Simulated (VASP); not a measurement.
# Fe (I4/mmm) in VASP: single point with PBEsol

Aim: the single point of Fe with PBEsol.

All numbers are computed with VASP 6.6.1; they aren't measurements. Logs are shortened: lines on timing, memory, paths and dates and some standing lists are left out, and cuts for length are marked.

## 1. The cell of the first run

The structure is tetragonal, space group I4/mmm (No. 139). The conventional cell has a = 2.759 Å, b = 2.759 Å, c = 2.818 Å, α = 90.00°, β = 90.00°, γ = 90.00°. Within 3.2 Å of Fe (site symmetry 4/mmm) lie 14 Fe at 2.41 to 2.82 Å.

## 2. Single point, PBEsol, collinear spin, ferromagnetic start

File INCAR:

```
SYSTEM = Fe
PREC     = Accurate       ! precision mode
ENCUT    = 520            ! plane-wave cutoff, eV
EDIFF    = 1E-6           ! SCF threshold, eV
ISMEAR   = 1              ! smearing method
SIGMA    = 0.1            ! smearing width, eV
LREAL    = .FALSE.        ! projectors in reciprocal space
LASPH    = .TRUE.         ! aspherical terms in the spheres
NELM     = 150            ! most SCF steps
ALGO     = Fast           ! electronic algorithm
ISIF     = 2              ! what is computed and relaxed
LWAVE    = .FALSE.        ! write WAVECAR
LCHARG   = .FALSE.        ! write CHGCAR
ISPIN    = 2              ! spin polarisation
MAGMOM   = 2.4 2.4        ! initial moments
LORBIT   = 11             ! projections on sites
LMAXMIX  = 4              ! l up to which the mixer works
GGA      = PS             ! functional
NBANDS   = 19             ! bands
```

File KPOINTS:

```
Automatic mesh
0
G
  18 18 18
  0 0 0
```

File POSCAR:

```
Fe
1.0
    2.7590356502      0.0000000000      0.0000000000
    0.0000000000      2.7590356502      0.0000000000
    0.0000000000      0.0000000000      2.8175606489
Fe
2
Direct
    0.0000000000      0.0000000000      0.0000000000
    0.5000000000      0.5000000000      0.5000000000
```

Potentials or basis: VASP PAW PBE potentials, release 64 (Fe).

On the command line:

```
> cat potpaw_PBE.64/Fe/POTCAR > POTCAR
> mpirun -np 1 vasp_std > vasp.out
```

OUTCAR:

```text
SYSTEM = Fe
   PREC = Accurate
   ENCUT = 520
   EDIFF = 1E-6
   ISMEAR = 1
   LREAL = .FALSE.
   LASPH = .TRUE.
   NELM = 150
   ISIF = 2
   ISPIN = 2
   LORBIT = 11
   GGA = PS

 ion  position               nearest neighbor table
   1  0.000  0.000  0.000-   2 2.41   2 2.41   2 2.41   2 2.41   2 2.41   2 2.41   2 2.41   2 2.41

   2  0.500  0.500  0.500-   1 2.41   1 2.41   1 2.41   1 2.41   1 2.41   1 2.41   1 2.41   1 2.41

  LATTYP: Found a simple tetragonal cell.
 ALAT       =     2.7590356502
 C/A-ratio  =     1.0212121212

  Lattice vectors:

 A1 = (   2.7590356502,   0.0000000000,   0.0000000000)
 A2 = (   0.0000000000,   2.7590356502,   0.0000000000)
 A3 = (   0.0000000000,   0.0000000000,   2.8175606489)

Analysis of symmetry for initial positions (statically):
=====================================================================
 Subroutine PRICEL returns following result:

  LATTYP: Found a body centered tetragonal cell.
 ALAT       =     2.7590356502
 C/A-ratio  =     1.0212121212
[... 12 lines left out ...]
 Subroutine GETGRP returns: Found 16 space group operations
 (whereof 16 operations were pure point group operations)
 out of a pool of 16 trial point group operations.

The static configuration has the point symmetry D_4h.

Analysis of symmetry for dynamics (positions and initial velocities):
=====================================================================
 Subroutine PRICEL returns following result:

  LATTYP: Found a body centered tetragonal cell.
 ALAT       =     2.7590356502
 C/A-ratio  =     1.0212121212
[... 12 lines left out ...]
 Subroutine GETGRP returns: Found 16 space group operations
 (whereof 16 operations were pure point group operations)
 out of a pool of 16 trial point group operations.

The dynamic configuration has the point symmetry D_4h.

Analysis of structural, dynamic, and magnetic symmetry:
=====================================================================
 Subroutine PRICEL returns following result:

  LATTYP: Found a body centered tetragonal cell.
 ALAT       =     2.7590356502
 C/A-ratio  =     1.0212121212
[... 12 lines left out ...]
 Subroutine GETGRP returns: Found 16 space group operations
 (whereof 16 operations were pure point group operations)
 out of a pool of 16 trial point group operations.

The overall configuration has the point symmetry D_4h.

 Subroutine INISYM returns: Found 16 space group operations
 (whereof 16 operations are pure point group operations),
 and found     2 'primitive' translations

----------------------------------------------------------------------------------------

                                     Primitive cell

  volume of cell :      10.7240

[... 111 lines left out ...]
   GGA     = PS    functional components
   LHFCALC =     F    Hartree Fock is set to
   AEXX    =    0.0000 exact exchange contribution
   IVDW    =     0    specifies the selected vdW correction
   LEPSILON=     F    determine dielectric tensor
   LRPA    =     F    only Hartree local field effects (RPA)
 spin polarized calculation
 RMM-DIIS sequential band-by-band and
 Methfessel and Paxton  Order N= 1 SIGMA  =   0.10
  energy-cutoff  :      520.00
  volume of cell :       21.45
 maximum number of plane-waves:       595
 NGX is ok and might be reduce to    24

 number of electron      16.0000000 magnetization       4.1928576

 Free energy of the ion-electron system (eV)
  ---------------------------------------------------
  ext. energy  EPLUGINS =         0.00000000
  ---------------------------------------------------
  free energy    TOTEN  =       -17.83334111 eV

  energy without entropy =      -17.83382520  energy(sigma->0) =      -17.83350247

 E-fermi :   6.3038     XC(G=0): -13.6102

 val. band max:        6.3021031038   @ k =   0.1111   0.0556   0.3333
 cond. band min:       6.3045570973   @ k =   0.1667   0.1111   0.2778
 fundamental gap:      0.0024539935
 Fermi energy:         6.3037854531

 spin component 1

 k-point     1 :       0.0000    0.0000    0.0000
  band No.  band energies     occupation
      1      -2.5905      1.00000
      2       1.0489      1.00000
      3       1.1047      1.00000
      4       3.8165      1.00000
      5       3.8165      1.00000
      6       3.9410      1.00000
[... 517 lines left out ...]
     18      27.5589      0.00000
     19      27.8705      0.00000

 [... further k-points ...]

 spin component 2

 k-point     1 :       0.0000    0.0000    0.0000
  band No.  band energies     occupation
      1      -2.3176      1.00000
      2       2.7604      1.00000
      3       2.8176      1.00000
      4       5.6272      1.00000
      5       5.6272      1.00000
      6       5.7907      1.00000
[... 517 lines left out ...]
     18      27.9771      0.00000
     19      28.4855      0.00000

 [... further k-points ...]

------------------------ aborting loop because EDIFF is reached ----------------------------------------

  FORCE on cell =-STRESS in cart. coord.  units (eV):
  Direction    XX          YY          ZZ          XY          YZ          ZX
  --------------------------------------------------------------------------------------
  -------------------------------------------------------------------------------------
  Total        0.4485044      0.4485044     -0.0235291      0.0000000      0.0000000      0.0000000
  in kB       33.5034403     33.5034403     -1.7576308      0.0000000      0.0000000      0.0000000
  external PRESSURE =      21.7497499 kB  Pullay stress =       0.0000000 kB

 VOLUME and BASIS-vectors are now :
 -----------------------------------------------------------------------------
  energy-cutoff  :      520.00
  volume of cell :       21.45
      direct lattice vectors                 reciprocal lattice vectors
     2.759035650  0.000000000  0.000000000     0.362445480  0.000000000  0.000000000
     0.000000000  2.759035650  0.000000000     0.000000000  0.362445480  0.000000000
     0.000000000  0.000000000  2.817560649     0.000000000  0.000000000  0.354916939

 POSITION                                       TOTAL-FORCE (eV/Angst)
 -----------------------------------------------------------------------------------
      0.00000      0.00000      0.00000         0.000000     -0.000000      0.000000
      1.37952      1.37952      1.40878        -0.000000      0.000000     -0.000000
 -----------------------------------------------------------------------------------
    total drift:                                0.000000      0.000000     -0.000000

  FREE ENERGIE OF THE ION-ELECTRON SYSTEM (eV)
  ---------------------------------------------------
  free  energy   TOTEN  =       -17.8333411088 eV

  energy  without entropy=      -17.8338252034  energy(sigma->0) =      -17.83350247

 total charge

# of ion       s       p       d       tot
------------------------------------------
    1        0.516   0.599   6.284   7.399
    2        0.516   0.599   6.284   7.399
--------------------------------------------------
tot          1.032   1.198  12.568  14.799

 magnetization (x)

# of ion       s       p       d       tot
------------------------------------------
    1       -0.012  -0.048   2.135   2.076
    2       -0.012  -0.048   2.135   2.076
--------------------------------------------------
tot         -0.024  -0.096   4.271   4.151
```

stdout:

```text
POSCAR found type information on POSCAR Fe
 POSCAR found :  1 types and       2 ions
 scaLAPACK will be used
 -----------------------------------------------------------------------------
|                                                                             |
|                                                                             |
|     You enforced a specific xc type in the INCAR file but a different       |
|     I HOPE YOU KNOW WHAT YOU ARE DOING!                                     |
|                                                                             |
 -----------------------------------------------------------------------------

 LDA part: xc-table for (Slater+PW92), standard interpolation
 POSCAR, INCAR and KPOINTS ok, starting setup
 FFT: planning ... GRIDC
 FFT: planning ... GRID_SOFT
 FFT: planning ... GRID
 WAVECAR not read
 entering main loop
WARNING in EDDRMM: call to ZHEGV failed, returncode =   8  4     17
WARNING in EDDRMM: call to ZHEGV failed, returncode =   8  4     19
WARNING in EDDRMM: call to ZHEGV failed, returncode =   8  4     18
WARNING in EDDRMM: call to ZHEGV failed, returncode =   8  4     19
```

Wall time 4.1 min (1 thread of Intel Xeon 8481C, shared host); peak memory 0.4 GiB.

What came out:

* Free energy: -17.8333 eV
* Pressure: 2.2 GPa
* Net moment: 4.19 μB per cell
* Site moments: Fe +2.08 μB
* Valence electrons inside the program's atomic spheres: Fe 7.40

Caveat: the PAW data sets were made with another functional, which shifts forces and pressure a little.
